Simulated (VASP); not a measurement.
# BN in VASP: notebook, part 2 of 2

VASP 6.6.1. Earlier steps stand in the parts before.

### 3 Relaxation of cell and atoms, PBEsol

Contents of INCAR:

```
SYSTEM = BN
PREC = Accurate
ENCUT = 600
EDIFF = 1E-7
ISMEAR = 0
SIGMA = 0.1
LREAL = .False.
LASPH = .True.
NELM = 120
ALGO = Normal
ISIF = 3
LWAVE = .False.
LCHARG = .False.
GGA = PS
IBRION = 2
NSW = 100
EDIFFG = -0.01
GGA_COMPAT = .False.
NELMIN = 4
```

Contents of KPOINTS:

```
Automatic mesh
0
Gamma
  24 24 16
  0 0 0
```

Contents of POSCAR:

```
BN
1.0
    2.2670210446      0.0000000000      0.0000000000
    0.0000000000      2.2670210446      0.0000000000
    0.0000000000      0.0000000000      3.6268661441
B N
1 1
Direct
    0.5000000000      0.5000000000      0.0000000000
    0.0000000000      0.0000000000      0.0000000000
```

Potentials or basis: VASP PAW PBE potentials, release 64 (B, N).

Launch:

```console
> cat potpaw_PBE.64/B/POTCAR potpaw_PBE.64/N/POTCAR > POTCAR
> mpirun -np 1 vasp_std > vasp.out
```

OUTCAR:

```text
SYSTEM = BN
   PREC = Accurate
   ENCUT = 600
   EDIFF = 1E-7
   ISMEAR = 0
   LREAL = .False.
   LASPH = .True.
   NELM = 120
   ISIF = 3
   GGA = PS
   IBRION = 2
   NSW = 100
   EDIFFG = -0.01
   NELMIN = 4

 ion  position               nearest neighbor table
   1  0.500  0.500  0.000-   2 1.60   2 1.60   2 1.60   2 1.60
   2  0.000  0.000  0.000-   1 1.60   1 1.60   1 1.60   1 1.60

  LATTYP: Found a simple tetragonal cell.
 ALAT       =     2.2670210446
 C/A-ratio  =     1.5998378810

  Lattice vectors:

 A1 = (   2.2670210446,   0.0000000000,   0.0000000000)
 A2 = (   0.0000000000,   2.2670210446,   0.0000000000)
 A3 = (   0.0000000000,   0.0000000000,   3.6268661441)

Analysis of symmetry for initial positions (statically):
=====================================================================
 Subroutine PRICEL returns:
 Original cell was already a primitive cell.

 Routine SETGRP: Setting up the symmetry group for a
 simple tetragonal supercell.

 Subroutine GETGRP returns: Found 16 space group operations
 (whereof 16 operations were pure point group operations)
 out of a pool of 16 trial point group operations.

The static configuration has the point symmetry D_4h.

Analysis of symmetry for dynamics (positions and initial velocities):
=====================================================================
 Subroutine PRICEL returns:
 Original cell was already a primitive cell.

 Routine SETGRP: Setting up the symmetry group for a
 simple tetragonal supercell.

 Subroutine GETGRP returns: Found 16 space group operations
 (whereof 16 operations were pure point group operations)
 out of a pool of 16 trial point group operations.
[... 124 lines left out ...]
  Thomas-Fermi vector in A             =   2.369550
   LORBIT       =      0    0 simple, 1 ext, 2 COOP (PROOUT), +10 PAW based schemes
   GGA     = PS    functional components
   LHFCALC =     F    Hartree Fock is set to
   AEXX    =    0.0000 exact exchange contribution
   IVDW    =     0    specifies the selected vdW correction
   LEPSILON=     F    determine dielectric tensor
   LRPA    =     F    only Hartree local field effects (RPA)
 conjugate gradient relaxation of ions
 non-spin polarized calculation
 Gauss-broadening in eV      SIGMA  =   0.10
  energy-cutoff  :      600.00
  volume of cell :       18.64
 maximum number of plane-waves:       651
   NGX =  9   NGY =  9   NGZ = 15

--------------------------------------- Ionic step        1  -------------------------------------------

 number of electron       8.0000002 magnetization

 Free energy of the ion-electron system (eV)
  ---------------------------------------------------
  ext. energy  EPLUGINS =         0.00000000
  ---------------------------------------------------
  free energy    TOTEN  =       -14.53775895 eV

  energy without entropy =      -14.53567636  energy(sigma->0) =      -14.53671765

------------------------ aborting loop because EDIFF is reached ----------------------------------------

  FORCE on cell =-STRESS in cart. coord.  units (eV):
  Direction    XX          YY          ZZ          XY          YZ          ZX
  --------------------------------------------------------------------------------------
  -------------------------------------------------------------------------------------
  Total        0.0982746      0.0982746     -0.0173034      0.0000000     -0.0000000      0.0000000
  in kB        8.4471326      8.4471326     -1.4873002      0.0000000     -0.0000000      0.0000000
  external PRESSURE =       5.1356550 kB  Pullay stress =       0.0000000 kB
[... 59 lines left out ...]
--------------------------------------- Ionic step        3  -------------------------------------------

 number of electron       8.0000002 magnetization

 Free energy of the ion-electron system (eV)
  ---------------------------------------------------
  ext. energy  EPLUGINS =         0.00000000
  ---------------------------------------------------
  free energy    TOTEN  =       -14.53785291 eV

  energy without entropy =      -14.53578151  energy(sigma->0) =      -14.53681721

 E-fermi :   4.3292     XC(G=0): -10.1377

 val. band max:        4.3266086320   @ k =   0.4583   0.4167   0.1250
 cond. band min:       4.3441056224   @ k =   0.5000   0.4583   0.4375
 fundamental gap:      0.0174969904
 Fermi energy:         4.3291519128

 k-point     1 :       0.0000    0.0000    0.0000
  band No.  band energies     occupation
      1     -16.1197      2.00000
      2      -2.5770      2.00000
      3       1.0158      2.00000
      4       1.0158      2.00000
      5       6.3466      0.00000
      6      13.3553      0.00000
      7      14.1010      0.00000
      8      18.0770      0.00000
[... 243 lines left out ...]
 k-point    24 :       0.4583    0.0417    0.0000
  band No.  band energies     occupation
      1     -12.9246      2.00000
      2      -7.6244      2.00000
      3       1.8271      2.00000
      4       4.3780      0.49012
      5       5.8875      0.00000
      6      11.0234      0.00000
      7      12.3290      0.00000
      8      14.5267      0.00000

 [... further k-points ...]
[... 5 lines left out ...]
  --------------------------------------------------------------------------------------
  -------------------------------------------------------------------------------------
  Total       -0.0010604     -0.0010604     -0.0151658      0.0000000      0.0000000      0.0000000
  in kB       -0.0909854     -0.0909854     -1.3013162      0.0000000      0.0000000      0.0000000
  external PRESSURE =      -0.4944290 kB  Pullay stress =       0.0000000 kB
[... 17 lines left out ...]
  FREE ENERGIE OF THE ION-ELECTRON SYSTEM (eV)
  ---------------------------------------------------
  free  energy   TOTEN  =       -14.5378529096 eV

  energy  without entropy=      -14.5357815107  energy(sigma->0) =      -14.53681721

 reached required accuracy - stopping structural energy minimisation
```

OSZICAR:

```text
N       E                     dE             d eps       ncg     rms          rms(c)
DAV:   1     0.149584532993E+02    0.14958E+02   -0.46142E+03 13256   0.103E+03
DAV:   2    -0.157666823600E+02   -0.30725E+02   -0.29062E+02 18392   0.167E+02
[... 18 lines left out ...]
   2 F= -.14537641E+02 E0= -.14536616E+02  d E =0.118369E-03
       N       E                     dE             d eps       ncg     rms          rms(c)
DAV:   1    -0.145379659264E+02   -0.32540E-03   -0.70498E-03 16056   0.875E-01    0.744E-02
DAV:   2    -0.145378797419E+02    0.86185E-04   -0.31523E-04 17176   0.144E-01    0.342E-02
DAV:   3    -0.145378591366E+02    0.20605E-04   -0.20558E-05 18704   0.384E-02    0.166E-02
DAV:   4    -0.145378528512E+02    0.62853E-05   -0.11669E-05 19288   0.269E-02    0.242E-03
DAV:   5    -0.145378529096E+02   -0.58385E-07   -0.27552E-07 16360   0.556E-03
   3 F= -.14537853E+02 E0= -.14536817E+02  d E =-.939615E-04
```

Run time: 4.5 min. Hardware: 1 thread of Oxide Virtual Turin-like, shared host; peak memory 0.23 GiB.

What came out:

* Free energy: -14.5379 eV
* Relaxed volume: 9.34 Å³/atom
* Relaxed cell: a = 2.269 Å, b = 2.269 Å, c = 3.626 Å, α = 90.00°, β = 90.00°, γ = 90.00°
* Space group after relaxing (to 0.1 Å): P4/mmm (No. 123)
* Energy gained by relaxing: 0.0 meV/atom
* Ionic steps: 3
* Pressure after relaxing: 0.0 GPa
* Band gap on the k mesh: zero (bands 4 and 5 overlap by 0.77 eV)

Stress tensor (GPa, compression positive):
```
-0.01  0.00  0.00
 0.00 -0.01  0.00
 0.00  0.00 -0.13
```

Final structure:
```yaml
crystal:
  lattice:
    - [2.26917, 0.00000, 0.00000]
    - [0.00000, 2.26917, 0.00000]
    - [0.00000, 0.00000, 3.62626]
  atoms:
    - { symbol: B, position: [0.50000, 0.50000, 0.00000] }
    - { symbol: N, position: [0.00000, 0.00000, 0.00000] }
```

Caveat: semilocal functionals underestimate gaps, and a narrow one can read as zero; the PAW data sets were made with another functional, which shifts forces and pressure a little; this functional lacks dispersion, which binds layers or chains, so the pressure and a relaxed spacing across them are unreliable.

The gap in the log of VASP goes by the Fermi energy; the results here count the filled bands.